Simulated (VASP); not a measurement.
# Mn2B2S (P-3m1) in VASP: notebook

The runs below take Mn2B2S through single point, relaxation of cell and atoms, with PBE.

Everything below comes from runs of VASP 6.6.1. Logs are shortened: lines on timing, memory, paths and dates and some standing lists are left out, and cuts for length are marked.

### Step 1. The cell of the first run

The structure is trigonal, space group P-3m1 (No. 164). Conventional cell: a = 3.414 Å, b = 3.414 Å, c = 5.394 Å, α = 90.00°, β = 90.00°, γ = 120.00°. Within 2.8 Å of Mn (site symmetry 3m) lie 4 B at 1.93 to 1.97 Å and 3 S at 2.63 Å and 3 Mn at 2.75 Å. B (site symmetry 3m) has 4 Mn at 1.93 to 1.97 Å and 3 S at 2.62 Å and 3 B at 2.77 Å within 2.8 Å. Within 3.5 Å of S (site symmetry -3m) lie 6 B at 2.62 Å and 6 Mn at 2.63 Å and 6 S at 3.41 Å.

The cell was generated, and may not be a known phase.

### Step 2. Single point, PBE

Contents of INCAR:

```
ALGO = Fast
EDIFF = 1E-6
ENCUT = 520
GGA = PE
ISIF = 2
ISMEAR = 0
LASPH = T
LCHARG = F
LREAL = F
LWAVE = F
NBANDS = 27
NELM = 60
PREC = Accurate
SIGMA = 0.1
```

Contents of KPOINTS:

```
k-points
0
Gamma
  12 12 8
```

Contents of POSCAR:

```
Mn2B2S
1.0
    3.4141899089      0.0000000000      0.0000000000
   -1.7070949545      2.9567751945      0.0000000000
    0.0000000000      0.0000000000      5.3942299439
Mn B S
2 2 1
Direct
    0.3333333333      0.6666666667      0.6772077854
    0.6666666667      0.3333333333      0.3227922146
    0.6666666667      0.3333333333      0.6800935739
    0.3333333333      0.6666666667      0.3199064261
    0.0000000000      0.0000000000      0.0000000000
```

Potentials or basis: VASP PAW PBE potentials, release 64 (Mn_pv, B, S).

Started as:

```console
$ cat potpaw_PBE.64/Mn_pv/POTCAR potpaw_PBE.64/B/POTCAR potpaw_PBE.64/S/POTCAR > POTCAR
$ mpirun -np 1 vasp_std > vasp.out
```

OUTCAR:

```text
EDIFF = 1E-6
   ENCUT = 520
   GGA = PE
   ISIF = 2
   ISMEAR = 0
   LASPH = T
   LREAL = F
   NELM = 60
   PREC = Accurate

 ion  position               nearest neighbor table
   1  0.333  0.667  0.677-   4 1.93   3 1.97   3 1.97   3 1.97   5 2.63   5 2.63   5 2.63   2 2.75
                             2 2.75   2 2.75
   2  0.667  0.333  0.323-   3 1.93   4 1.97   4 1.97   4 1.97   5 2.63   5 2.63   5 2.63   1 2.75
                             1 2.75   1 2.75
   3  0.667  0.333  0.680-   2 1.93   1 1.97   1 1.97   1 1.97
   4  0.333  0.667  0.320-   1 1.93   2 1.97   2 1.97   2 1.97
   5  0.000  0.000  0.000-   1 2.63   2 2.63   2 2.63   1 2.63   2 2.63   1 2.63

  LATTYP: Found a hexagonal cell.
 ALAT       =     3.4141899089
 C/A-ratio  =     1.5799443171

  Lattice vectors:

 A1 = (   3.4141899089,   0.0000000000,   0.0000000000)
 A2 = (  -1.7070949545,   2.9567751945,   0.0000000000)
 A3 = (   0.0000000000,   0.0000000000,   5.3942299439)

Analysis of symmetry for initial positions (statically):
=====================================================================
 Subroutine PRICEL returns:
 Original cell was already a primitive cell.

 Routine SETGRP: Setting up the symmetry group for a
 hexagonal supercell.

 Subroutine GETGRP returns: Found 12 space group operations
 (whereof 12 operations were pure point group operations)
 out of a pool of 24 trial point group operations.

The static configuration has the point symmetry D_3d.

Analysis of symmetry for dynamics (positions and initial velocities):
=====================================================================
 Subroutine PRICEL returns:
 Original cell was already a primitive cell.

 Routine SETGRP: Setting up the symmetry group for a
 hexagonal supercell.

 Subroutine GETGRP returns: Found 12 space group operations
 (whereof 12 operations were pure point group operations)
 out of a pool of 24 trial point group operations.

The dynamic configuration has the point symmetry D_3d.

 Subroutine INISYM returns: Found 12 space group operations
 (whereof 12 operations are pure point group operations),
 and found     1 'primitive' translations

----------------------------------------------------------------------------------------

                                     Primitive cell

  volume of cell :      54.4547

  direct lattice vectors                    reciprocal lattice vectors
     3.414189909  0.000000000  0.000000000     0.292895248  0.169103150  0.000000000
    -1.707094955  2.956775195  0.000000000     0.000000000  0.338206301  0.000000000
     0.000000000  0.000000000  5.394229944     0.000000000  0.000000000  0.185383273

  length of vectors
     3.414189909  3.414189909  5.394229944     0.338206301  0.338206301  0.185383273

  position of ions in fractional coordinates (direct lattice)
     0.333333333  0.666666667  0.677207785
     0.666666667  0.333333333  0.322792215
     0.666666667  0.333333333  0.680093574
     0.333333333  0.666666667  0.319906426
     0.000000000  0.000000000  0.000000000

  ion indices of the primitive-cell ions
   primitive index   ion index
                 1           1
                 2           2
                 3           3
                 4           4
                 5           5

----------------------------------------------------------------------------------------

 KPOINTS: k-points

Automatic generation of k-mesh.
 Grid dimensions read from file:
 generate k-points for:   12   12    8

 Generating k-lattice:

  Cartesian coordinates                     Fractional coordinates (reciprocal lattice)
     0.024407937  0.014091929  0.000000000     0.083333333  0.000000000  0.000000000
     0.000000000  0.028183858  0.000000000     0.000000000  0.083333333  0.000000000
     0.000000000  0.000000000  0.023172909     0.000000000  0.000000000  0.125000000

  Length of vectors
     0.028183858  0.028183858  0.023172909

  Shift w.r.t. Gamma in fractional coordinates (k-lattice)
     0.000000000  0.000000000  0.000000000

 Subroutine IBZKPT returns following result:
 ===========================================

 Found    131 irreducible k-points:

 Following reciprocal coordinates:
            Coordinates               Weight
  0.000000  0.000000  0.000000      1.000000
  0.083333  0.000000  0.000000      6.000000
  0.166667  0.000000  0.000000      6.000000
  0.250000  0.000000  0.000000      6.000000
  0.333333  0.000000  0.000000      6.000000
  0.416667  0.000000  0.000000      6.000000
[... 16 lines left out ...]
  0.166667  0.000000  0.125000      6.000000
  0.000000  0.166667  0.125000      6.000000
 [... further k-points ...]
   k-points           NKPTS =    131   k-points in BZ     NKDIM =    131   number of bands    NBANDS=     27
   number of dos      NEDOS =    301   number of ions     NIONS =      5
   total plane-waves  NPLWV =  31360
   dimension x,y,z NGX =    28 NGY =   28 NGZ =   40
   dimension x,y,z NGXF=    56 NGYF=   56 NGZF=   80
   ions per type =               2   2   1
   NGX,Y,Z   is equivalent  to a cutoff of  13.63, 13.63, 12.33 a.u.
   NGXF,Y,Z  is equivalent  to a cutoff of  27.27, 27.27, 24.66 a.u.
 SYSTEM =  unknown system
   PREC   = accura    normal or accurate (medium, high low for compatibility)
   ISTART =      0    job   : 0-new  1-cont  2-samecut
   ICHARG =      2    charge: 1-file 2-atom 10-const
   ISPIN  =      1    spin polarized calculation?
   LNONCOLLINEAR =      F non collinear calculations
   LSORBIT =      F    spin-orbit coupling
   LASPH  =      T    aspherical Exc in radial PAW
   ENCUT  =  520.0 eV  38.22 Ry    6.18 a.u.   6.35  6.35 10.03*2*pi/ulx,y,z
   NELM   =     60;   NELMIN=  2; NELMDL= -5     # of ELM steps
   EDIFF  = 0.1E-05   stopping-criterion for ELM
   LREAL  =      F    real-space projection
   EDIFFG = 0.1E-04   stopping-criterion for IOM
   NSW    =      0    number of steps for IOM
   IBRION =     -1    ionic relax: 0-MD 1-quasi-New 2-CG
   NFREE  =      0    steps in history (QN), initial steepest desc. (CG)
   ISIF   =      2    stress and relaxation
   ISYM   =      2    0-nonsym 1-usesym 2-fastsym
   POTIM  = 0.5000    time-step for ionic-motion
   TEBEG  =    0.0;   TEEND  =   0.0 temperature during run
   PSTRESS=    0.0 pullay stress
   NELECT =      38.0000    total number of electrons
   NUPDOWN=      -1.0000    fix difference up-down
   EMIN   =  10.00;   EMAX   =-10.00  energy-range for DOS
   EFERMI =   0.00;   METHOD = LEGACY
   ISMEAR =     0;   SIGMA  =   0.10  broadening in eV -4-tet -1-fermi 0-gaus
   EFERMI_NEDOS =   21; number of points for ismear=-14 and -15
   IALGO  =     68    algorithm
   IMIX   =      4    mixing-type and parameters
     AMIX     =   0.40;   BMIX     =  1.00
     AMIX_MAG =   1.60;   BMIX_MAG =  1.00
  volume/ion in A,a.u.               =      10.89        73.50
  Fermi-wavevector in a.u.,A,eV,Ry     =   1.452081  2.744035 28.688423  2.108540
  Thomas-Fermi vector in A             =   2.569504
   LORBIT       =      0    0 simple, 1 ext, 2 COOP (PROOUT), +10 PAW based schemes
   GGA     = PE    functional components
   LHFCALC =     F    Hartree Fock is set to
   AEXX    =    0.0000 exact exchange contribution
   IVDW    =     0    specifies the selected vdW correction
   LEPSILON=     F    determine dielectric tensor
   LRPA    =     F    only Hartree local field effects (RPA)
 non-spin polarized calculation
 RMM-DIIS sequential band-by-band and
 Gauss-broadening in eV      SIGMA  =   0.10
  energy-cutoff  :      520.00
  volume of cell :       54.45
 maximum number of plane-waves:      1496
 NGX is ok and might be reduce to    28
   NGX = 13   NGY = 13   NGZ = 21

 number of electron      38.0000001 magnetization

 Free energy of the ion-electron system (eV)
  ---------------------------------------------------
  ext. energy  EPLUGINS =         0.00000000
  ---------------------------------------------------
  free energy    TOTEN  =       -33.45722074 eV

  energy without entropy =      -33.45188580  energy(sigma->0) =      -33.45455327

 E-fermi :   7.9403     XC(G=0): -12.1530

 val. band max:        7.9359441252   @ k =   0.0000   0.1667   0.2500
 cond. band min:       7.9614622299   @ k =   0.0000   0.2500   0.1250
 fundamental gap:      0.0255181048
 Fermi energy:         7.9403311897

 k-point     1 :       0.0000    0.0000    0.0000
  band No.  band energies     occupation
      1     -39.8596      2.00000
      2     -39.8596      2.00000
      3     -39.8398      2.00000
      4     -39.8125      2.00000
      5     -39.8125      2.00000
      6     -39.7295      2.00000
[... 19 lines left out ...]
     26      14.6782      0.00000
     27      15.3747      0.00000

 k-point     2 :       0.0833    0.0000    0.0000
  band No.  band energies     occupation
      1     -39.8618      2.00000
      2     -39.8606      2.00000
      3     -39.8430      2.00000
      4     -39.8124      2.00000
      5     -39.8095      2.00000
      6     -39.7298      2.00000
[... 19 lines left out ...]
     26      14.4261      0.00000
     27      14.9133      0.00000

 k-point     3 :       0.1667    0.0000    0.0000
  band No.  band energies     occupation
      1     -39.8677      2.00000
      2     -39.8634      2.00000
      3     -39.8501      2.00000
      4     -39.8122      2.00000
      5     -39.8024      2.00000
      6     -39.7311      2.00000
[... 19 lines left out ...]
     26      13.8272      0.00000
     27      14.1132      0.00000

 k-point     4 :       0.2500    0.0000    0.0000
  band No.  band energies     occupation
      1     -39.8756      2.00000
      2     -39.8671      2.00000
      3     -39.8583      2.00000
      4     -39.8120      2.00000
      5     -39.7934      2.00000
      6     -39.7338      2.00000
[... 19 lines left out ...]
     26      13.0385      0.00000
     27      13.2194      0.00000
[... 516 lines left out ...]
      4     -39.8124      2.00000
      5     -39.8094      2.00000
      6     -39.7301      2.00000
[... 19 lines left out ...]
     26      14.3625      0.00000
     27      14.9575      0.00000

 k-point    23 :       0.1667    0.0000    0.1250
  band No.  band energies     occupation
      1     -39.8677      2.00000
      2     -39.8634      2.00000
      3     -39.8500      2.00000
      4     -39.8122      2.00000
      5     -39.8022      2.00000
      6     -39.7314      2.00000
[... 19 lines left out ...]
     26      13.7327      0.00000
     27      14.0041      0.00000

 k-point    24 :       0.0000    0.1667    0.1250
  band No.  band energies     occupation
      1     -39.8677      2.00000
      2     -39.8634      2.00000
      3     -39.8499      2.00000
      4     -39.8122      2.00000
      5     -39.8023      2.00000
      6     -39.7313      2.00000
[... 19 lines left out ...]
     26      13.8301      0.00000
     27      14.4596      0.00000

 [... further k-points ...]

------------------------ aborting loop because EDIFF is reached ----------------------------------------

  FORCE on cell =-STRESS in cart. coord.  units (eV):
  Direction    XX          YY          ZZ          XY          YZ          ZX
  --------------------------------------------------------------------------------------
  -------------------------------------------------------------------------------------
  Total        0.0270708      0.0270708      0.0027219     -0.0000000     -0.0000000     -0.0000000
  in kB        0.7964826      0.7964826      0.0800838     -0.0000000     -0.0000000     -0.0000000
  external PRESSURE =       0.5576830 kB  Pullay stress =       0.0000000 kB

 VOLUME and BASIS-vectors are now :
 -----------------------------------------------------------------------------
  energy-cutoff  :      520.00
  volume of cell :       54.45
      direct lattice vectors                 reciprocal lattice vectors
     3.414189909  0.000000000  0.000000000     0.292895248  0.169103150  0.000000000
    -1.707094955  2.956775195  0.000000000     0.000000000  0.338206301  0.000000000
     0.000000000  0.000000000  5.394229944     0.000000000  0.000000000  0.185383273

 POSITION                                       TOTAL-FORCE (eV/Angst)
 -----------------------------------------------------------------------------------
     -0.00000      1.97118      3.65301        -0.000000      0.000000      0.041709
      1.70709      0.98559      1.74122        -0.000000     -0.000000     -0.041709
      1.70709      0.98559      3.66858         0.000000      0.000000      0.013693
     -0.00000      1.97118      1.72565         0.000000      0.000000     -0.013693
      0.00000      0.00000      0.00000        -0.000000      0.000000      0.000000
 -----------------------------------------------------------------------------------
    total drift:                                0.000000     -0.000000     -0.000000

  FREE ENERGIE OF THE ION-ELECTRON SYSTEM (eV)
  ---------------------------------------------------
  free  energy   TOTEN  =       -33.4572207360 eV

  energy  without entropy=      -33.4518858017  energy(sigma->0) =      -33.45455327
```

Wall time 9 min (1 thread of Oxide Virtual Turin-like, shared host); peak memory 0.26 GiB.

Results:

- Free energy: -33.4572 eV
- Pressure: 0.1 GPa
- Largest force: 0.042 eV/Å
- Band gap on the k mesh: zero (bands 19 and 20 overlap by 0.35 eV)

Forces on the atoms (eV/Å):
```
Mn   0.000  0.000  0.042
Mn   0.000  0.000 -0.042
B    0.000  0.000  0.014
B    0.000  0.000 -0.014
S    0.000  0.000  0.000
```

Caveat: the run has no spin polarisation.

### Step 3. Single point, PBE, collinear spin, ferromagnetic start

Contents of INCAR:

```
ALGO = Normal
EDIFF = 1E-6
ENCUT = 520
GGA = PE
ISIF = 2
ISMEAR = 0
ISPIN = 2
LASPH = T
LCHARG = T
LELF = T
LMAXMIX = 4
LORBIT = 11
LREAL = F
LVHAR = T
LWAVE = F
MAGMOM = 4 4 0 0 0
NBANDS = 31
NELM = 150
PREC = Accurate
SIGMA = 0.1
```

Contents of KPOINTS:

```
k-points
0
Gamma
  6 6 4
```

Contents of POSCAR:

```
Mn2B2S
1.0
    3.4145954726      0.0000000000      0.0000000000
   -1.7072977363      2.9571264229      0.0000000000
    0.0000000000      0.0000000000      5.3920691219
Mn B S
2 2 1
Direct
    0.3333333333      0.6666666667      0.6774167281
    0.6666666667      0.3333333333      0.3225832719
    0.6666666667      0.3333333333      0.6795754538
    0.3333333333      0.6666666667      0.3204245462
    0.0000000000      0.0000000000      0.0000000000
```

Potentials or basis: VASP PAW PBE potentials, release 64 (Mn_pv, B, S).

Started as:

```console
$ cat potpaw_PBE.64/Mn_pv/POTCAR potpaw_PBE.64/B/POTCAR potpaw_PBE.64/S/POTCAR > POTCAR
$ mpirun -np 1 vasp_std > vasp.out
```

OUTCAR:

```text
EDIFF = 1E-6
   ENCUT = 520
   GGA = PE
   ISIF = 2
   ISMEAR = 0
   ISPIN = 2
   LASPH = T
   LORBIT = 11
   LREAL = F
   NELM = 150
   PREC = Accurate

 ion  position               nearest neighbor table
   1  0.333  0.667  0.677-   4 1.92   3 1.97   3 1.97   3 1.97   5 2.63   5 2.63   5 2.63   2 2.75
                             2 2.75   2 2.75
   2  0.667  0.333  0.323-   3 1.92   4 1.97   4 1.97   4 1.97   5 2.63   5 2.63   5 2.63   1 2.75
                             1 2.75   1 2.75
   3  0.667  0.333  0.680-   2 1.92   1 1.97   1 1.97   1 1.97
[... 1869 lines left out ...]
    -1.707297736  2.957126423  0.000000000     0.000000000  0.338166131  0.000000000
     0.000000000  0.000000000  5.392069122     0.000000000  0.000000000  0.185457563

 POSITION                                       TOTAL-FORCE (eV/Angst)
 -----------------------------------------------------------------------------------
     -0.00000      1.97142      3.65268         0.000000     -0.000000      0.055863
      1.70730      0.98571      1.73939        -0.000000      0.000000     -0.055863
      1.70730      0.98571      3.66432         0.000000      0.000000      0.033703
     -0.00000      1.97142      1.72775        -0.000000      0.000000     -0.033703
      0.00000      0.00000      0.00000         0.000000      0.000000      0.000000
 -----------------------------------------------------------------------------------
    total drift:                                0.000000     -0.000000      0.000000

  FREE ENERGIE OF THE ION-ELECTRON SYSTEM (eV)
  ---------------------------------------------------
  free  energy   TOTEN  =       -33.4512013620 eV

  energy  without entropy=      -33.4442112419  energy(sigma->0) =      -33.44770630

 total charge

# of ion       s       p       d       tot
------------------------------------------
    1        0.366   6.347   5.385  12.098
    2        0.366   6.347   5.385  12.098
    3        0.783   1.118   0.000   1.902
    4        0.783   1.118   0.000   1.902
    5        1.369   2.211   0.000   3.579
--------------------------------------------------
tot          3.667  17.142  10.771  31.579

 magnetization (x)

# of ion       s       p       d       tot
------------------------------------------
    1       -0.000  -0.000   0.001   0.001
    2       -0.000  -0.000   0.001   0.001
    3       -0.000  -0.000   0.000  -0.000
    4       -0.000  -0.000   0.000  -0.000
    5       -0.000  -0.000   0.000  -0.000
--------------------------------------------------
tot         -0.000  -0.000   0.001   0.001
```

It took 3 min on 1 thread of Oxide Virtual Turin-like, shared host; peak memory 0.2 GiB.

What came out:

```
Free energy                                           : -33.4512 eV
Pressure                                              : 0.1 GPa
Largest force                                         : 0.056 eV/Å
Band gap on the k mesh                                : zero (filled and empty bands overlap)
Net moment                                            : 0.00 μB per cell
Valence electrons inside the program's atomic spheres : Mn 12.10; B 1.90; S 3.58
```

Forces on the atoms (eV/Å):
```
Mn   0.000  0.000  0.056
Mn   0.000  0.000 -0.056
B    0.000  0.000  0.034
B    0.000  0.000 -0.034
S    0.000  0.000  0.000
```

Levels at points of the mesh, in eV from the Fermi level:
Spin up:
| k point | band 17 | band 18 | band 19 | band 20 | band 21 | band 22 |
| --- | --- | --- | --- | --- | --- | --- |
| (0.00, 0.00, 0.00) | -1.45 | -0.78 | -0.78 | 1.28 | 1.31 | 1.31 |
| (0.50, 0.00, 0.00) | -1.35 | -0.54 | -0.30 | -0.26 | 0.10 | 1.26 |
| (0.00, 0.00, 0.50) | -0.54 | -0.24 | -0.24 | 0.03 | 0.03 | 0.08 |
| (0.50, 0.00, 0.50) | -0.80 | -0.70 | -0.68 | 0.41 | 1.21 | 1.42 |
Spin down:
```csv
k point,band 17,band 18,band 19,band 20,band 21,band 22
"(0.00, 0.00, 0.00)",-1.45,-0.78,-0.78,1.28,1.31,1.31
"(0.50, 0.00, 0.00)",-1.35,-0.54,-0.30,-0.26,0.10,1.26
"(0.00, 0.00, 0.50)",-0.54,-0.24,-0.24,0.03,0.03,0.08
"(0.50, 0.00, 0.50)",-0.80,-0.70,-0.68,0.41,1.21,1.42
```

Caveat: the moments typed at the start vanished in this run. With open d or f shells a metallic result of PBE can be an artefact of self-interaction; +U or a hybrid may open a gap.

(Continued in part 2 of 2.)

The gap in the log of VASP goes by the Fermi energy; the results here count the filled bands.